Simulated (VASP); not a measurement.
# Ti (P6/mmm) in VASP: notebook, part 2 of 2

VASP 6.6.1. Earlier steps stand in the parts before.

## Step 3: Single point, PBEsol

This run uses another cell than the first one, of 15.83 Å³/atom.

Contents of INCAR:

```
  ALGO = Normal
  EDIFF = 1E-6
  ENCUT = 520
  GGA = PS
  ISIF = 2
  ISMEAR = -1
  LASPH = T
  LCHARG = T
  LELF = T
  LREAL = F
  LVHAR = T
  LWAVE = F
  NBANDS = 25
  NELM = 80
  PREC = Accurate
  SIGMA = 0.05
```

Contents of KPOINTS:

```
k-points
0
Gamma
  7 7 10
```

Contents of POSCAR:

```
Ti
1.0
    4.4534099379      0.0000000000      0.0000000000
   -2.2267049689      3.8567661397      0.0000000000
    0.0000000000      0.0000000000      2.7657621673
Ti
3
Direct
    0.0000000000      0.0000000000      0.0000000000
    0.3333333333      0.6666666667      0.5000000000
    0.6666666667      0.3333333333      0.5000000000
```

Potentials or basis: VASP PAW PBE potentials, release 64 (Ti_sv).

Started as:

```console
> cat potpaw_PBE.64/Ti_sv/POTCAR > POTCAR
> mpirun -np 1 vasp_std > vasp.out
```

OUTCAR:

```text
EDIFF = 1E-6
   ENCUT = 520
   GGA = PS
   ISIF = 2
   ISMEAR = -1
   LASPH = T
   LREAL = F
   NELM = 80
   PREC = Accurate

 ion  position               nearest neighbor table
   1  0.000  0.000  0.000-   2 2.92   3 2.92   2 2.92   3 2.92   2 2.92   2 2.92   3 2.92   3 2.92
                             3 2.92   3 2.92   2 2.92   2 2.92
   2  0.333  0.667  0.500-   3 2.57   3 2.57   3 2.57   1 2.92   1 2.92   1 2.92   1 2.92   1 2.92
                             1 2.92
   3  0.667  0.333  0.500-   2 2.57   2 2.57   2 2.57   1 2.92   1 2.92   1 2.92   1 2.92   1 2.92
                             1 2.92

  LATTYP: Found a hexagonal cell.
 ALAT       =     4.4534099379
 C/A-ratio  =     0.6210436959

  Lattice vectors:

 A1 = (   4.4534099379,   0.0000000000,   0.0000000000)
 A2 = (  -2.2267049689,   3.8567661397,   0.0000000000)
 A3 = (   0.0000000000,   0.0000000000,   2.7657621673)

Analysis of symmetry for initial positions (statically):
=====================================================================
 Subroutine PRICEL returns:
 Original cell was already a primitive cell.

 Routine SETGRP: Setting up the symmetry group for a
[... 168 lines left out ...]
  energy without entropy =      -25.02385176  energy(sigma->0) =      -25.03512234

 E-fermi :   9.1088     XC(G=0): -12.0842

 val. band max:        9.1065766712   @ k =   0.4286   0.1429   0.2000
 cond. band min:       9.1505275105   @ k =   0.2857   0.2857   0.4000
 fundamental gap:      0.0439508393
 Fermi energy:         9.1088254440

 k-point     1 :       0.0000    0.0000    0.0000
  band No.  band energies     occupation
      1     -47.4049      2.00000
      2     -47.1459      2.00000
      3     -46.9330      2.00000
      4     -23.8499      2.00000
      5     -23.8499      2.00000
      6     -23.7986      2.00000
[... 661 lines left out ...]
     24      11.8392      0.00000
     25      11.9336      0.00000

 [... further k-points ...]

------------------------ aborting loop because EDIFF is reached ----------------------------------------

  FORCE on cell =-STRESS in cart. coord.  units (eV):
  Direction    XX          YY          ZZ          XY          YZ          ZX
  --------------------------------------------------------------------------------------
  -------------------------------------------------------------------------------------
  Total        1.3940758      1.3940758      1.3952220      0.0000000      0.0000000     -0.0000000
  in kB       47.0182186     47.0182186     47.0568757      0.0000000      0.0000000     -0.0000000
  external PRESSURE =      47.0311043 kB  Pullay stress =       0.0000000 kB

 VOLUME and BASIS-vectors are now :
 -----------------------------------------------------------------------------
  energy-cutoff  :      520.00
  volume of cell :       47.50
      direct lattice vectors                 reciprocal lattice vectors
     4.453409938  0.000000000  0.000000000     0.224547036  0.129642291  0.000000000
    -2.226704969  3.856766140  0.000000000     0.000000000  0.259284583  0.000000000
     0.000000000  0.000000000  2.765762167     0.000000000  0.000000000  0.361563988

 POSITION                                       TOTAL-FORCE (eV/Angst)
 -----------------------------------------------------------------------------------
      0.00000      0.00000      0.00000         0.000000      0.000000     -0.000000
     -0.00000      2.57118      1.38288        -0.000000      0.000000      0.000000
      2.22670      1.28559      1.38288         0.000000     -0.000000     -0.000000
 -----------------------------------------------------------------------------------
    total drift:                                0.000000      0.000000     -0.000000

  FREE ENERGIE OF THE ION-ELECTRON SYSTEM (eV)
  ---------------------------------------------------
  free  energy   TOTEN  =       -25.0463929154 eV

  energy  without entropy=      -25.0238517636  energy(sigma->0) =      -25.03512234
```

OSZICAR:

```text
N       E                     dE             d eps       ncg     rms          rms(c)
DAV:   1     0.433413553764E+03    0.43341E+03   -0.18570E+04  2400   0.182E+03
DAV:   2     0.212740272059E+02   -0.41214E+03   -0.40514E+03  2410   0.521E+02
DAV:   3    -0.247088239978E+02   -0.45983E+02   -0.44818E+02  4375   0.149E+02
DAV:   4    -0.280628334664E+02   -0.33540E+01   -0.33379E+01  3321   0.377E+01
DAV:   5    -0.282191347220E+02   -0.15630E+00   -0.15624E+00  3810   0.686E+00    0.169E+01
DAV:   6    -0.250441048935E+02    0.31750E+01   -0.10947E+01  3051   0.324E+01    0.445E+00
DAV:   7    -0.250240447430E+02    0.20060E-01   -0.15182E+00  3522   0.923E+00    0.274E+00
DAV:   8    -0.250398447949E+02   -0.15800E-01   -0.48884E-01  3681   0.800E+00    0.251E+00
DAV:   9    -0.250616431194E+02   -0.21798E-01   -0.48613E-01  3430   0.720E+00    0.979E-01
DAV:  10    -0.250457333384E+02    0.15910E-01   -0.87495E-02  3188   0.341E+00    0.954E-02
DAV:  11    -0.250462556640E+02   -0.52233E-03   -0.65641E-03  3347   0.717E-01    0.134E-01
DAV:  12    -0.250464105648E+02   -0.15490E-03   -0.74046E-04  3213   0.219E-01    0.347E-02
DAV:  13    -0.250463938864E+02    0.16678E-04   -0.12135E-04  3719   0.911E-02    0.112E-02
DAV:  14    -0.250463926560E+02    0.12304E-05   -0.11230E-05  3091   0.410E-02    0.524E-03
DAV:  15    -0.250463929154E+02   -0.25933E-06   -0.66875E-07  1511   0.821E-03
   1 F= -.25046393E+02 E0= -.25035122E+02  d E =-.225412E-01
```

stdout:

```text
POSCAR found type information on POSCAR Ti
 POSCAR found :  1 types and       3 ions
 scaLAPACK will be used
 -----------------------------------------------------------------------------
|                                                                             |
|                                                                             |
|     You enforced a specific xc type in the INCAR file but a different       |
|     I HOPE YOU KNOW WHAT YOU ARE DOING!                                     |
|                                                                             |
 -----------------------------------------------------------------------------

 LDA part: xc-table for (Slater+PW92), standard interpolation
 POSCAR, INCAR and KPOINTS ok, starting setup
 FFT: planning ... GRIDC
 FFT: planning ... GRID_SOFT
 FFT: planning ... GRID
 WAVECAR not read
 entering main loop
```

It took 52 s on 1 thread of Intel Xeon Platinum 8559C (Emerald Rapids), shared host; peak memory 0.19 GiB.

What came out:

| Quantity | Value |
| --- | --- |
| Free energy | -25.0464 eV |
| Pressure | 4.7 GPa |
| Band gap on the k mesh | zero (bands 18 and 19 overlap by 0.33 eV) |

Levels at points of the mesh, in eV from the Fermi level:
| k point | band 14 | band 15 | band 16 | band 17 | band 18 | band 19 | band 20 | band 21 | band 22 | band 23 |
| --- | --- | --- | --- | --- | --- | --- | --- | --- | --- | --- |
| (0.00, 0.00, 0.00) | -2.18 | -0.72 | -0.72 | -0.62 | -0.62 | -0.01 | 0.74 | 1.38 | 1.38 | 1.94 |
| (0.00, 0.00, 0.50) | -2.36 | -2.23 | -1.81 | -1.81 | -1.73 | 1.12 | 1.12 | 1.36 | 1.36 | 3.24 |

Caveat: the cell stands under pressure; the PAW data sets were made with another functional, which shifts forces and pressure a little.

## Step 4: Single point, PBEsol

This run uses another cell than the first one, of 16.20 Å³/atom.

Contents of INCAR:

```
PREC     = Accurate       # precision mode
ENCUT    = 520            # plane-wave cutoff, eV
EDIFF    = 1E-6           # SCF threshold, eV
ISMEAR   = -1             # smearing method
SIGMA    = 0.05           # smearing width, eV
LREAL    = F              # projectors in reciprocal space
LASPH    = T              # aspherical terms in the spheres
NELM     = 100            # most SCF steps
ALGO     = Normal         # electronic algorithm
ISIF     = 2              # what is computed and relaxed
LWAVE    = F              # write WAVECAR
LCHARG   = T              # write CHGCAR
GGA      = PS             # functional
LELF     = T              # ELF
LVHAR    = T            
NBANDS   = 25             # bands
```

Contents of KPOINTS:

```
regular mesh
0
Gamma
  7 7 10
```

Contents of POSCAR:

```
Ti
1.0
    4.4889169418      0.0000000000      0.0000000000
   -2.2444584709      3.8875161070      0.0000000000
    0.0000000000      0.0000000000      2.7850629139
Ti
3
Direct
    0.0000000000      0.0000000000      0.0000000000
    0.3333333333      0.6666666667      0.5000000000
    0.6666666667      0.3333333333      0.5000000000
```

Potentials or basis: VASP PAW PBE potentials, release 64 (Ti_sv).

Started as:

```console
> cat potpaw_PBE.64/Ti_sv/POTCAR > POTCAR
> mpirun -np 1 vasp_std > vasp.out
```

OUTCAR:

```text
PREC = Accurate
   ENCUT = 520
   EDIFF = 1E-6
   ISMEAR = -1
   LREAL = F
   LASPH = T
   NELM = 100
   ISIF = 2
   GGA = PS

 ion  position               nearest neighbor table
   1  0.000  0.000  0.000-
   2  0.333  0.667  0.500-   3 2.59   3 2.59   3 2.59
   3  0.667  0.333  0.500-   2 2.59   2 2.59   2 2.59

  LATTYP: Found a hexagonal cell.
 ALAT       =     4.4889169418
 C/A-ratio  =     0.6204309302

  Lattice vectors:

 A1 = (   4.4889169418,   0.0000000000,   0.0000000000)
 A2 = (  -2.2444584709,   3.8875161070,   0.0000000000)
 A3 = (   0.0000000000,   0.0000000000,   2.7850629139)

Analysis of symmetry for initial positions (statically):
=====================================================================
 Subroutine PRICEL returns:
 Original cell was already a primitive cell.

 Routine SETGRP: Setting up the symmetry group for a
 hexagonal supercell.

 Subroutine GETGRP returns: Found 24 space group operations
 (whereof 24 operations were pure point group operations)
 out of a pool of 24 trial point group operations.

The static configuration has the point symmetry D_6h.

Analysis of symmetry for dynamics (positions and initial velocities):
=====================================================================
 Subroutine PRICEL returns:
 Original cell was already a primitive cell.

 Routine SETGRP: Setting up the symmetry group for a
 hexagonal supercell.

 Subroutine GETGRP returns: Found 24 space group operations
 (whereof 24 operations were pure point group operations)
 out of a pool of 24 trial point group operations.

The dynamic configuration has the point symmetry D_6h.

 Subroutine INISYM returns: Found 24 space group operations
 (whereof 24 operations are pure point group operations),
 and found     1 'primitive' translations

----------------------------------------------------------------------------------------

                                     Primitive cell

  volume of cell :      48.6014

  direct lattice vectors                    reciprocal lattice vectors
     4.488916942  0.000000000  0.000000000     0.222770885  0.128616830  0.000000000
    -2.244458471  3.887516107  0.000000000     0.000000000  0.257233661  0.000000000
     0.000000000  0.000000000  2.785062914     0.000000000  0.000000000  0.359058316

  length of vectors
     4.488916942  4.488916942  2.785062914     0.257233661  0.257233661  0.359058316

  position of ions in fractional coordinates (direct lattice)
     0.000000000  0.000000000  0.000000000
     0.333333333  0.666666667  0.500000000
     0.666666667  0.333333333  0.500000000

  ion indices of the primitive-cell ions
   primitive index   ion index
                 1           1
                 2           2
                 3           3

----------------------------------------------------------------------------------------

 KPOINTS: regular mesh

Automatic generation of k-mesh.
 Grid dimensions read from file:
 generate k-points for:    7    7   10

 Generating k-lattice:

  Cartesian coordinates                     Fractional coordinates (reciprocal lattice)
     0.031824412  0.018373833  0.000000000     0.142857143  0.000000000  0.000000000
     0.000000000  0.036747666  0.000000000     0.000000000  0.142857143  0.000000000
     0.000000000  0.000000000  0.035905832     0.000000000  0.000000000  0.100000000

  Length of vectors
     0.036747666  0.036747666  0.035905832

  Shift w.r.t. Gamma in fractional coordinates (k-lattice)
     0.000000000  0.000000000  0.000000000

 Subroutine IBZKPT returns following result:
 ===========================================

 Found     48 irreducible k-points:

 Following reciprocal coordinates:
            Coordinates               Weight
  0.000000  0.000000  0.000000      1.000000
  0.142857  0.000000  0.000000      6.000000
  0.285714 -0.000000  0.000000      6.000000
  0.428571  0.000000  0.000000      6.000000
  0.142857  0.142857  0.000000      6.000000
  0.285714  0.142857  0.000000     12.000000
[... 16 lines left out ...]
  0.428571  0.142857  0.200000     12.000000
  0.285714  0.285714  0.200000     12.000000
 [... further k-points ...]
   k-points           NKPTS =     48   k-points in BZ     NKDIM =     48   number of bands    NBANDS=     25
   number of dos      NEDOS =    301   number of ions     NIONS =      3
   total plane-waves  NPLWV =  31104
   dimension x,y,z NGX =    36 NGY =   36 NGZ =   24
   dimension x,y,z NGXF=    72 NGYF=   72 NGZF=   48
   ions per type =               3
   NGX,Y,Z   is equivalent  to a cutoff of  13.33, 13.33, 14.33 a.u.
   NGXF,Y,Z  is equivalent  to a cutoff of  26.67, 26.67, 28.65 a.u.
 SYSTEM =  unknown system
   PREC   = accura    normal or accurate (medium, high low for compatibility)
   ISTART =      0    job   : 0-new  1-cont  2-samecut
   ICHARG =      2    charge: 1-file 2-atom 10-const
   ISPIN  =      1    spin polarized calculation?
   LNONCOLLINEAR =      F non collinear calculations
   LSORBIT =      F    spin-orbit coupling
   LASPH  =      T    aspherical Exc in radial PAW
   ENCUT  =  520.0 eV  38.22 Ry    6.18 a.u.   8.35  8.35  5.18*2*pi/ulx,y,z
   NELM   =    100;   NELMIN=  2; NELMDL= -5     # of ELM steps
   EDIFF  = 0.1E-05   stopping-criterion for ELM
   LREAL  =      F    real-space projection
   EDIFFG = 0.1E-04   stopping-criterion for IOM
   NSW    =      0    number of steps for IOM
   IBRION =     -1    ionic relax: 0-MD 1-quasi-New 2-CG
   NFREE  =      0    steps in history (QN), initial steepest desc. (CG)
   ISIF   =      2    stress and relaxation
   ISYM   =      2    0-nonsym 1-usesym 2-fastsym
   POTIM  = 0.5000    time-step for ionic-motion
   TEBEG  =    0.0;   TEEND  =   0.0 temperature during run
   PSTRESS=    0.0 pullay stress
   NELECT =      36.0000    total number of electrons
   NUPDOWN=      -1.0000    fix difference up-down
   EMIN   =  10.00;   EMAX   =-10.00  energy-range for DOS
   EFERMI =   0.00;   METHOD = LEGACY
   ISMEAR =    -1;   SIGMA  =   0.05  broadening in eV -4-tet -1-fermi 0-gaus
   EFERMI_NEDOS =   21; number of points for ismear=-14 and -15
   IALGO  =     38    algorithm
   IMIX   =      4    mixing-type and parameters
     AMIX     =   0.40;   BMIX     =  1.00
     AMIX_MAG =   1.60;   BMIX_MAG =  1.00
  volume/ion in A,a.u.               =      16.20       109.33
  Fermi-wavevector in a.u.,A,eV,Ry     =   1.481242  2.799142 29.852249  2.194078
  Thomas-Fermi vector in A             =   2.595177
   LORBIT       =      0    0 simple, 1 ext, 2 COOP (PROOUT), +10 PAW based schemes
   GGA     = PS    functional components
   LHFCALC =     F    Hartree Fock is set to
   AEXX    =    0.0000 exact exchange contribution
   IVDW    =     0    specifies the selected vdW correction
   LEPSILON=     F    determine dielectric tensor
   LRPA    =     F    only Hartree local field effects (RPA)
 non-spin polarized calculation
  energy-cutoff  :      520.00
  volume of cell :       48.60
 maximum number of plane-waves:      1337
 NGX is ok and might be reduce to    36

 number of electron      36.0000011 magnetization

 Free energy of the ion-electron system (eV)
  ---------------------------------------------------
  ext. energy  EPLUGINS =         0.00000000
  ---------------------------------------------------
  free energy    TOTEN  =       -25.06857093 eV

  energy without entropy =      -25.04587059  energy(sigma->0) =      -25.05722076

 E-fermi :   8.8511     XC(G=0): -11.9717

 val. band max:        8.8389181282   @ k =   0.0000   0.0000   0.0000
 cond. band min:       8.8581074978   @ k =   0.4286   0.1429   0.2000
 fundamental gap:      0.0191893696
 Fermi energy:         8.8510629131

 k-point     1 :       0.0000    0.0000    0.0000
  band No.  band energies     occupation
      1     -47.7018      2.00000
      2     -47.4427      2.00000
      3     -47.2438      2.00000
      4     -24.1387      2.00000
      5     -24.1387      2.00000
      6     -24.0684      2.00000
[... 17 lines left out ...]
     24      10.7560      0.00000
     25      10.8437      0.00000
[... 621 lines left out ...]
      3     -47.3131      2.00000
      4     -24.2071      2.00000
      5     -24.1586      2.00000
      6     -24.0845      2.00000
[... 17 lines left out ...]
     24      11.5076      0.00000
     25      11.6049      0.00000

 [... further k-points ...]

------------------------ aborting loop because EDIFF is reached ----------------------------------------

  FORCE on cell =-STRESS in cart. coord.  units (eV):
  Direction    XX          YY          ZZ          XY          YZ          ZX
  --------------------------------------------------------------------------------------
  -------------------------------------------------------------------------------------
  Total        0.5200481      0.5200481      0.5278701      0.0000000      0.0000000     -0.0000000
  in kB       17.1437308     17.1437308     17.4015884      0.0000000      0.0000000     -0.0000000
  external PRESSURE =      17.2296833 kB  Pullay stress =       0.0000000 kB

 VOLUME and BASIS-vectors are now :
 -----------------------------------------------------------------------------
  energy-cutoff  :      520.00
  volume of cell :       48.60
      direct lattice vectors                 reciprocal lattice vectors
     4.488916942  0.000000000  0.000000000     0.222770885  0.128616830  0.000000000
    -2.244458471  3.887516107  0.000000000     0.000000000  0.257233661  0.000000000
     0.000000000  0.000000000  2.785062914     0.000000000  0.000000000  0.359058316

 POSITION                                       TOTAL-FORCE (eV/Angst)
 -----------------------------------------------------------------------------------
      0.00000      0.00000      0.00000         0.000000      0.000000     -0.000000
     -0.00000      2.59168      1.39253         0.000000     -0.000000      0.000000
      2.24446      1.29584      1.39253        -0.000000      0.000000     -0.000000
 -----------------------------------------------------------------------------------
    total drift:                                0.000000      0.000000     -0.000000

  FREE ENERGIE OF THE ION-ELECTRON SYSTEM (eV)
  ---------------------------------------------------
  free  energy   TOTEN  =       -25.0685709284 eV

  energy  without entropy=      -25.0458705924  energy(sigma->0) =      -25.05722076
```

Run time: 56 s. Hardware: 1 thread of Intel Xeon Platinum 8559C (Emerald Rapids), shared host; peak memory 0.19 GiB.

What came out:

```yaml
Free_energy: -25.0686 eV
Pressure: 1.7 GPa
Band_gap_on_the_k_mesh: zero (bands 18 and 19 overlap by 0.31 eV)
```

Levels at points of the mesh, in eV from the Fermi level:
| k point | band 15 | band 16 | band 17 | band 18 | band 19 | band 20 | band 21 | band 22 |
| --- | --- | --- | --- | --- | --- | --- | --- | --- |
| (0.00, 0.00, 0.00) | -0.72 | -0.72 | -0.62 | -0.62 | -0.01 | 0.72 | 1.36 | 1.36 |
| (0.00, 0.00, 0.50) | -2.23 | -1.75 | -1.75 | -1.73 | 1.10 | 1.10 | 1.33 | 1.33 |

Caveat: the PAW data sets were made with another functional, which shifts forces and pressure a little.

## Step 5: The runs side by side

```csv
cell,gap on the mesh (eV),pressure (GPa)
"a = 4.401, b = 4.401, c = 2.737 Å, angles 90.0, 90.0, 120.0°, 3 atoms",none,9.6
"a = 4.453, b = 4.453, c = 2.766 Å, angles 90.0, 90.0, 120.0°, 3 atoms",none,4.7
"a = 4.489, b = 4.489, c = 2.785 Å, angles 90.0, 90.0, 120.0°, 3 atoms",none,1.7
```

Alike in all rows: task single point; level PBEsol; potentials or basis VASP PAW PBE potentials, release 64 (Ti_sv); no spin polarisation; k mesh 7 × 7 × 10; cutoff (eV) 520; smearing fermi-dirac 0.05 eV.

Caveats: the PAW data sets were made with another functional, which shifts forces and pressure a little; the cell stands under pressure (at least some runs).

Absolute energies hang on the potentials; compare differences alone.

The gap in the log of VASP goes by the Fermi energy; the results here count the filled bands.